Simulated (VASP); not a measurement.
# InP in VASP: a series of runs

InP is run at these levels: LDA; tasks: single point.

All numbers are computed with VASP 6.6.1; they aren't measurements. Logs are shortened: lines on timing, memory, paths and dates and some standing lists are left out, and cuts for length are marked.

## Step 1: The cell of the first run

The cell holds a slab with vacuum, 2 atoms: a = 4.278 Å, b = 4.278 Å, c = 28.000 Å, α = 90.00°, β = 90.00°, γ = 120.00°.

## Step 2: Single point, LDA

Input file INCAR:

```
PREC = Accurate
ENCUT = 400
EDIFF = 1E-6
ISMEAR = 0
SIGMA = 0.02
LREAL = F
LASPH = T
NELM = 120
ALGO = Normal
ISIF = 2
LWAVE = F
LCHARG = F
LDIPOL = T
IDIPOL = 3
DIPOL = 0.5 0.5 0.500
GGA = CA
NBANDS = 16
GGA_COMPAT = F
NELMDL = -8
```

Input file KPOINTS:

```
regular mesh
0
Gamma
  9 9 1
```

Input file POSCAR:

```
InP
1.0
    4.2780000000      0.0000000000      0.0000000000
   -2.1390000000      3.7048566774      0.0000000000
    0.0000000000      0.0000000000     28.0000000000
In P
1 1
Direct
    0.3333333333      0.6666666667      0.5051071429
    0.6666666667      0.3333333333      0.4948928571
```

Potentials or basis: VASP PAW LDA potentials, release 64 (In_d, P).

On the command line:

```console
$ cat potpaw_LDA.64/In_d/POTCAR potpaw_LDA.64/P/POTCAR > POTCAR
$ mpirun -np 1 vasp_std > vasp.out
```

OUTCAR:

```text
PREC = Accurate
   ENCUT = 400
   EDIFF = 1E-6
   ISMEAR = 0
   LREAL = F
   LASPH = T
   NELM = 120
   ISIF = 2
   GGA = CA
   NELMDL = -8

 ion  position               nearest neighbor table
   1  0.333  0.667  0.505-   2 2.49   2 2.49   2 2.49
   2  0.667  0.333  0.495-   1 2.49   1 2.49   1 2.49

  LATTYP: Found a hexagonal cell.
 ALAT       =     4.2780000000
 C/A-ratio  =     6.5451145395

  Lattice vectors:

 A1 = (   4.2780000000,   0.0000000000,   0.0000000000)
 A2 = (  -2.1390000000,   3.7048566774,   0.0000000000)
 A3 = (   0.0000000000,   0.0000000000,  28.0000000000)

Analysis of symmetry for initial positions (statically):
=====================================================================
 Subroutine PRICEL returns:
 Original cell was already a primitive cell.

 Routine SETGRP: Setting up the symmetry group for a
 hexagonal supercell.

 Subroutine GETGRP returns: Found  6 space group operations
 (whereof  6 operations were pure point group operations)
 out of a pool of 24 trial point group operations.

The static configuration has the point symmetry C_3v.

Analysis of symmetry for dynamics (positions and initial velocities):
=====================================================================
 Subroutine PRICEL returns:
 Original cell was already a primitive cell.

 Routine SETGRP: Setting up the symmetry group for a
 hexagonal supercell.

 Subroutine GETGRP returns: Found  6 space group operations
 (whereof  6 operations were pure point group operations)
 out of a pool of 24 trial point group operations.

The dynamic configuration has the point symmetry C_3v.

 Subroutine INISYM returns: Found  6 space group operations
 (whereof  6 operations are pure point group operations),
 and found     1 'primitive' translations

----------------------------------------------------------------------------------------

                                     Primitive cell

  volume of cell :     443.7826

  direct lattice vectors                    reciprocal lattice vectors
     4.278000000  0.000000000  0.000000000     0.233754091  0.134957987  0.000000000
    -2.139000000  3.704856677  0.000000000     0.000000000  0.269915974  0.000000000
     0.000000000  0.000000000 28.000000000     0.000000000  0.000000000  0.035714286

  length of vectors
     4.278000000  4.278000000 28.000000000     0.269915974  0.269915974  0.035714286

  position of ions in fractional coordinates (direct lattice)
     0.333333333  0.666666667  0.505107143
     0.666666667  0.333333333  0.494892857

  ion indices of the primitive-cell ions
   primitive index   ion index
                 1           1
                 2           2

----------------------------------------------------------------------------------------

 KPOINTS: regular mesh

Automatic generation of k-mesh.
 Grid dimensions read from file:
 generate k-points for:    9    9    1

 Generating k-lattice:

  Cartesian coordinates                     Fractional coordinates (reciprocal lattice)
     0.025972677  0.014995332  0.000000000     0.111111111  0.000000000  0.000000000
     0.000000000  0.029990664  0.000000000     0.000000000  0.111111111  0.000000000
     0.000000000  0.000000000  0.035714286     0.000000000  0.000000000  1.000000000

  Length of vectors
     0.029990664  0.029990664  0.035714286

  Shift w.r.t. Gamma in fractional coordinates (k-lattice)
     0.000000000  0.000000000  0.000000000

 Subroutine IBZKPT returns following result:
 ===========================================

 Found     12 irreducible k-points:

 Following reciprocal coordinates:
            Coordinates               Weight
  0.000000  0.000000  0.000000      1.000000
  0.111111  0.000000  0.000000      6.000000
  0.222222  0.000000  0.000000      6.000000
  0.333333  0.000000  0.000000      6.000000
  0.444444  0.000000  0.000000      6.000000
  0.111111  0.111111  0.000000      6.000000
  0.222222  0.111111  0.000000     12.000000
  0.333333  0.111111  0.000000     12.000000
  0.444444  0.111111  0.000000      6.000000
  0.222222  0.222222  0.000000      6.000000
  0.333333  0.222222  0.000000     12.000000
  0.333333  0.333333  0.000000      2.000000
   k-points           NKPTS =     12   k-points in BZ     NKDIM =     12   number of bands    NBANDS=     16
   number of dos      NEDOS =    301   number of ions     NIONS =      2
   total plane-waves  NPLWV = 150528
   dimension x,y,z NGX =    28 NGY =   28 NGZ =  192
   dimension x,y,z NGXF=    56 NGYF=   56 NGZF=  384
   ions per type =               1   1
   NGX,Y,Z   is equivalent  to a cutoff of  10.88, 10.88, 11.40 a.u.
   NGXF,Y,Z  is equivalent  to a cutoff of  21.76, 21.76, 22.80 a.u.
 SYSTEM =  unknown system
   PREC   = accura    normal or accurate (medium, high low for compatibility)
   ISTART =      0    job   : 0-new  1-cont  2-samecut
   ICHARG =      2    charge: 1-file 2-atom 10-const
   ISPIN  =      1    spin polarized calculation?
   LNONCOLLINEAR =      F non collinear calculations
   LSORBIT =      F    spin-orbit coupling
   LASPH  =      T    aspherical Exc in radial PAW
   ENCUT  =  400.0 eV  29.40 Ry    5.42 a.u.   6.98  6.98 45.66*2*pi/ulx,y,z
   NELM   =    120;   NELMIN=  2; NELMDL= -8     # of ELM steps
   EDIFF  = 0.1E-05   stopping-criterion for ELM
   LREAL  =      F    real-space projection
   EDIFFG = 0.1E-04   stopping-criterion for IOM
   NSW    =      0    number of steps for IOM
   IBRION =     -1    ionic relax: 0-MD 1-quasi-New 2-CG
   NFREE  =      0    steps in history (QN), initial steepest desc. (CG)
   ISIF   =      2    stress and relaxation
   ISYM   =      2    0-nonsym 1-usesym 2-fastsym
   POTIM  = 0.5000    time-step for ionic-motion
   TEBEG  =    0.0;   TEEND  =   0.0 temperature during run
   PSTRESS=    0.0 pullay stress
   NELECT =      18.0000    total number of electrons
   NUPDOWN=      -1.0000    fix difference up-down
   EMIN   =  10.00;   EMAX   =-10.00  energy-range for DOS
   EFERMI =   0.00;   METHOD = LEGACY
   ISMEAR =     0;   SIGMA  =   0.02  broadening in eV -4-tet -1-fermi 0-gaus
   EFERMI_NEDOS =   21; number of points for ismear=-14 and -15
   IALGO  =     38    algorithm
   IMIX   =      4    mixing-type and parameters
     AMIX     =   0.40;   BMIX     =  1.00
     AMIX_MAG =   1.60;   BMIX_MAG =  1.00
  volume/ion in A,a.u.               =     221.89      1497.40
  Fermi-wavevector in a.u.,A,eV,Ry     =   0.562482  1.062938  4.304699  0.316386
  Thomas-Fermi vector in A             =   1.599221
   LORBIT       =      0    0 simple, 1 ext, 2 COOP (PROOUT), +10 PAW based schemes
   GGA     = CA    functional components
   LHFCALC =     F    Hartree Fock is set to
   AEXX    =    0.0000 exact exchange contribution
   IVDW    =     0    specifies the selected vdW correction
   LEPSILON=     F    determine dielectric tensor
   LRPA    =     F    only Hartree local field effects (RPA)
 non-spin polarized calculation
 Gauss-broadening in eV      SIGMA  =   0.02
  energy-cutoff  :      400.00
  volume of cell :      443.78
 maximum number of plane-waves:      8109
 NGX is ok and might be reduce to    28
   NGX = 13   NGY = 13   NGZ = 91

 dipolmoment           0.000000      0.000000      0.000001 electrons x Angstroem

 number of electron      17.9999985 magnetization

 dipolmoment           0.000000      0.000000     -0.045363 electrons x Angstroem

 Free energy of the ion-electron system (eV)
  ---------------------------------------------------
  ext. energy  EPLUGINS =         0.00000000
  ---------------------------------------------------
  free energy    TOTEN  =        -8.46761780 eV

  energy without entropy =       -8.46761780  energy(sigma->0) =       -8.46761780

 E-fermi :  -4.1034     XC(G=0):  -1.5764

 val. band max:       -4.2082315311   @ k =   0.3333   0.3333   0.0000
 cond. band min:      -3.9236777757   @ k =   0.0000   0.0000   0.0000
 fundamental gap:      0.2845537554
 Fermi energy:        -4.1034485935

 k-point     1 :       0.0000    0.0000    0.0000
  band No.  band energies     occupation
      1     -18.5380      2.00000
      2     -18.4094      2.00000
      3     -18.4094      2.00000
      4     -18.3046      2.00000
      5     -18.3046      2.00000
      6     -14.3881      2.00000
[... 8 lines left out ...]
     15       1.0225      0.00000
     16       1.4261      0.00000

 k-point     2 :       0.1111    0.0000    0.0000
  band No.  band energies     occupation
      1     -18.5332      2.00000
      2     -18.4107      2.00000
      3     -18.4015      2.00000
      4     -18.3073      2.00000
      5     -18.3046      2.00000
      6     -14.2904      2.00000
[... 8 lines left out ...]
     15       1.1367      0.00000
     16       1.4801      0.00000

 k-point     3 :       0.2222    0.0000    0.0000
  band No.  band energies     occupation
      1     -18.5257      2.00000
      2     -18.4101      2.00000
      3     -18.3819      2.00000
      4     -18.3140      2.00000
      5     -18.3037      2.00000
      6     -14.0087      2.00000
[... 8 lines left out ...]
     15       1.7590      0.00000
     16       1.7715      0.00000

 k-point     4 :       0.3333    0.0000    0.0000
  band No.  band energies     occupation
      1     -18.5253      2.00000
      2     -18.4023      2.00000
      3     -18.3616      2.00000
      4     -18.3213      2.00000
      5     -18.3006      2.00000
      6     -13.5986      2.00000
[... 8 lines left out ...]
     15       2.3873      0.00000
     16       2.8707      0.00000

 k-point     5 :       0.4444    0.0000    0.0000
  band No.  band energies     occupation
      1     -18.5289      2.00000
      2     -18.3941      2.00000
      3     -18.3505      2.00000
      4     -18.3257      2.00000
      5     -18.2962      2.00000
      6     -13.2347      2.00000
[... 8 lines left out ...]
     15       3.1998      0.00000
     16       3.5202      0.00000

 k-point     6 :       0.1111    0.1111    0.0000
  band No.  band energies     occupation
      1     -18.5265      2.00000
      2     -18.4124      2.00000
      3     -18.3871      2.00000
      4     -18.3118      2.00000
      5     -18.3044      2.00000
      6     -14.1001      2.00000
[... 8 lines left out ...]
     15       1.6028      0.00000
     16       1.6875      0.00000

 k-point     7 :       0.2222    0.1111    0.0000
  band No.  band energies     occupation
      1     -18.5204      2.00000
      2     -18.4102      2.00000
      3     -18.3676      2.00000
      4     -18.3183      2.00000
      5     -18.3030      2.00000
      6     -13.7486      2.00000
[... 8 lines left out ...]
     15       2.1075      0.00000
     16       2.6220      0.00000

 k-point     8 :       0.3333    0.1111    0.0000
  band No.  band energies     occupation
      1     -18.5202      2.00000
      2     -18.4017      2.00000
      3     -18.3546      2.00000
      4     -18.3235      2.00000
      5     -18.2998      2.00000
      6     -13.3377      2.00000
[... 8 lines left out ...]
     15       2.7941      0.00000
     16       3.0520      0.00000

 k-point     9 :       0.4444    0.1111    0.0000
  band No.  band energies     occupation
      1     -18.5213      2.00000
      2     -18.3968      2.00000
      3     -18.3508      2.00000
      4     -18.3253      2.00000
      5     -18.2979      2.00000
      6     -13.1271      2.00000
[... 8 lines left out ...]
     15       3.6046      0.00000
     16       3.7677      0.00000

 k-point    10 :       0.2222    0.2222    0.0000
  band No.  band energies     occupation
      1     -18.5110      2.00000
      2     -18.4098      2.00000
      3     -18.3568      2.00000
      4     -18.3216      2.00000
      5     -18.3026      2.00000
      6     -13.3794      2.00000
[... 8 lines left out ...]
     15       2.6325      0.00000
     16       2.8727      0.00000

 k-point    11 :       0.3333    0.2222    0.0000
  band No.  band energies     occupation
      1     -18.5046      2.00000
      2     -18.4063      2.00000
      3     -18.3539      2.00000
      4     -18.3228      2.00000
      5     -18.3032      2.00000
      6     -13.0659      2.00000
[... 8 lines left out ...]
     15       3.4802      0.00000
     16       3.5225      0.00000

 k-point    12 :       0.3333    0.3333    0.0000
  band No.  band energies     occupation
      1     -18.4950      2.00000
      2     -18.4096      2.00000
      3     -18.3552      2.00000
      4     -18.3213      2.00000
      5     -18.3066      2.00000
      6     -12.9435      2.00000
[... 8 lines left out ...]
     15       3.1769      0.00000
     16       3.7275      0.00000

------------------------ aborting loop because EDIFF is reached ----------------------------------------

 vacuum level on the upper side and lower side of the slab       (xc-potential included)        -0.262         0.246

  FORCE on cell =-STRESS in cart. coord.  units (eV):
  Direction    XX          YY          ZZ          XY          YZ          ZX
  --------------------------------------------------------------------------------------
  -------------------------------------------------------------------------------------
  Total       -2.1817278     -2.1817278     -0.0068073      0.0000000      0.0000000      0.0000000
  in kB       -7.8766389     -7.8766389     -0.0245763      0.0000000      0.0000000      0.0000000
  external PRESSURE =      -5.2592847 kB  Pullay stress =       0.0000000 kB

 VOLUME and BASIS-vectors are now :
 -----------------------------------------------------------------------------
  energy-cutoff  :      400.00
  volume of cell :      443.78
      direct lattice vectors                 reciprocal lattice vectors
     4.278000000  0.000000000  0.000000000     0.233754091  0.134957987  0.000000000
    -2.139000000  3.704856677  0.000000000     0.000000000  0.269915974  0.000000000
     0.000000000  0.000000000 28.000000000     0.000000000  0.000000000  0.035714286

 POSITION                                       TOTAL-FORCE (eV/Angst)
 -----------------------------------------------------------------------------------
     -0.00000      2.46990     14.14300         0.000000     -0.000000      0.035270
      2.13900      1.23495     13.85700        -0.000000      0.000000     -0.035270
 -----------------------------------------------------------------------------------
    total drift:                                0.000001     -0.000001     -0.000361

  FREE ENERGIE OF THE ION-ELECTRON SYSTEM (eV)
  ---------------------------------------------------
  free  energy   TOTEN  =        -8.4676177989 eV

  energy  without entropy=       -8.4676177989  energy(sigma->0) =       -8.46761780

 vacuum level on the upper side and lower side of the slab         0.891         1.410
```

Run time: 84 s. Hardware: 1 thread of AMD EPYC 7R43 (Zen 3), shared host; peak memory 0.28 GiB.

Results:

| Property | Result |
| --- | --- |
| Free energy | -8.4676 eV |
| Largest force | 0.035 eV/Å |
| Band gap on the k mesh | 0.28 eV, indirect (least direct gap 0.83 eV) |

Forces in eV/Å, atoms in the order of the input:
```
In   0.000  0.000  0.035
P    0.000  0.000 -0.035
```

Caveat: spin-orbit coupling is left out, which moves the levels of the heavy elements.

## Step 3: Single point, LDA

Input file INCAR:

```
SYSTEM = InP
ALGO = Normal
DIPOL = 0.5 0.5 0.500
EDIFF = 1E-6
ENCUT = 400
GGA = CA
GGA_COMPAT = .FALSE.
IDIPOL = 3
ISIF = 2
ISMEAR = 0
LASPH = .TRUE.
LCHARG = .FALSE.
LDIPOL = .TRUE.
LREAL = .FALSE.
LWAVE = .FALSE.
NBANDS = 16
NELM = 120
NELMDL = -8
PREC = Accurate
SIGMA = 0.02
```

Input file KPOINTS:

```
k-points
0
G
  9 9 1
  0 0 0
```

Input file POSCAR:

```
InP
1.0
    4.2780000000      0.0000000000      0.0000000000
   -2.1390000000      3.7048566774      0.0000000000
    0.0000000000      0.0000000000     28.0000000000
In P
1 1
Direct
    0.3333333333      0.6666666667      0.5101964286
    0.6666666667      0.3333333333      0.4898035714
```

Potentials or basis: VASP PAW LDA potentials, release 64 (In_d, P).

On the command line:

```console
$ cat potpaw_LDA.64/In_d/POTCAR potpaw_LDA.64/P/POTCAR > POTCAR
$ mpirun -np 1 vasp_std > vasp.out
```

Run time: 90 s. Hardware: 1 thread of AMD EPYC 7R43 (Zen 3), shared host; peak memory 0.27 GiB.

Results (log left out):

* Free energy: -8.4308 eV
* Largest force: 0.386 eV/Å
* Band gap on the k mesh: 0.82 eV, indirect (least direct gap 1.00 eV)

Forces on the atoms (eV/Å):
```
In   0.000  0.000 -0.386
P    0.000  0.000  0.386
```

Levels at points of the mesh, in eV from the valence-band top:
| k point | band 7 | band 8 | band 9 | band 10 | band 11 | band 12 |
| --- | --- | --- | --- | --- | --- | --- |
| (0.00, 0.00, 0.00) | -2.03 | -0.18 | -0.18 | 0.82 | 3.43 | 4.82 |

Caveat: spin-orbit coupling is left out, which moves the levels of the heavy elements.

## Step 4: Single point, LDA

Input file INCAR:

```
PREC     = Accurate       # precision mode
ENCUT    = 400            # plane-wave cutoff, eV
EDIFF    = 1E-6           # SCF threshold, eV
ISMEAR   = 0              # smearing method
SIGMA    = 0.02           # smearing width, eV
LREAL    = F              # projectors in reciprocal space
LASPH    = T              # aspherical terms in the spheres
NELM     = 120            # most SCF steps
ALGO     = Normal         # electronic algorithm
ISIF     = 2              # what is computed and relaxed
LWAVE    = F              # write WAVECAR
LCHARG   = F              # write CHGCAR
LDIPOL   = T            
IDIPOL   = 3            
DIPOL    = 0.5 0.5 0.500
NBANDS   = 16             # bands
GGA_COMPAT= F            
NELMDL   = -8
```

Input file KPOINTS:

```
regular mesh
0
Gamma
  9 9 1
```

Input file POSCAR:

```
InP
1.0
    4.2780000000      0.0000000000      0.0000000000
   -2.1390000000      3.7048566774      0.0000000000
    0.0000000000      0.0000000000     28.0000000000
In P
1 1
Direct
    0.3333333333      0.6666666667      0.5153035714
    0.6666666667      0.3333333333      0.4846964286
```

On the command line:

```console
$ cat potpaw_LDA.64/In_d/POTCAR potpaw_LDA.64/P/POTCAR > POTCAR
$ mpirun -np 1 vasp_std > vasp.out
```

It took 87 s on 1 thread of AMD EPYC 7R43 (Zen 3), shared host; peak memory 0.28 GiB.

It converged, with:

- Free energy: -8.2013 eV
- Largest force: 1.278 eV/Å
- Band gap on the k mesh: 1.09 eV, direct

Forces on the atoms (eV/Å):
```
In   0.000  0.000 -1.278
P    0.000  0.000  1.278
```

Levels at points of the mesh, in eV from the valence-band top:
```csv
k point,band 6,band 7,band 8,band 9,band 10,band 11,band 12,band 13
"(0.00, 0.00, 0.00)",-9.76,-2.64,0.00,0.00,1.09,2.69,4.51,4.88
```

Caveat: spin-orbit coupling is left out, which moves the levels of the heavy elements.
